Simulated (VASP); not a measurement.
## SrCd3: single point with LDA

The system is SrCd3.

```
CELL_PARAMETERS angstrom
0.00000 3.60978 3.60978
3.60978 0.00000 3.60978
3.60978 3.60978 0.00000
ATOMIC_POSITIONS crystal
Sr 0.00000 0.00000 0.00000
Cd 0.50000 0.50000 0.50000
Cd 0.25000 0.25000 0.25000
Cd 0.75000 0.75000 0.75000
```

| Quantity | Value |
| --- | --- |
| Program | VASP 6.6.1 |
| Task | single point |
| Functional | LDA |
| Potentials or basis | VASP PAW LDA potentials, release 64 (Sr_sv, Cd) |
| Cutoff | 500 eV |
| k mesh | 6 × 6 × 6 |
| Occupations | fermi-dirac, width 0.1 eV |
| Spin | no spin polarisation |
| Dipole correction | no |
| Further INCAR settings | ALGO = Normal; EDIFF = 1e-06; NBANDS = 31 |

```yaml
Pressure: -0.2 GPa
Band_gap_on_the_k_mesh: zero (bands 23 and 24 overlap by 1.53 eV)
```

Levels at points of the mesh, in eV from the Fermi level:
| k point | band 20 | band 21 | band 22 | band 23 | band 24 | band 25 | band 26 | band 27 |
| --- | --- | --- | --- | --- | --- | --- | --- | --- |
| (0.00, 0.00, 0.00) | -7.58 | 0.11 | 0.11 | 0.11 | 0.42 | 2.65 | 2.65 | 2.65 |
| (0.50, 0.00, 0.00) | -5.01 | -4.97 | -0.33 | -0.33 | 0.53 | 2.03 | 2.98 | 2.98 |
| (0.50, 0.50, 0.00) | -4.36 | -4.13 | -2.37 | -0.76 | -0.76 | 2.00 | 3.43 | 3.43 |

It took 57 s on 1 thread of Intel Xeon 8481C (shared host), peak memory 0.21 GiB.
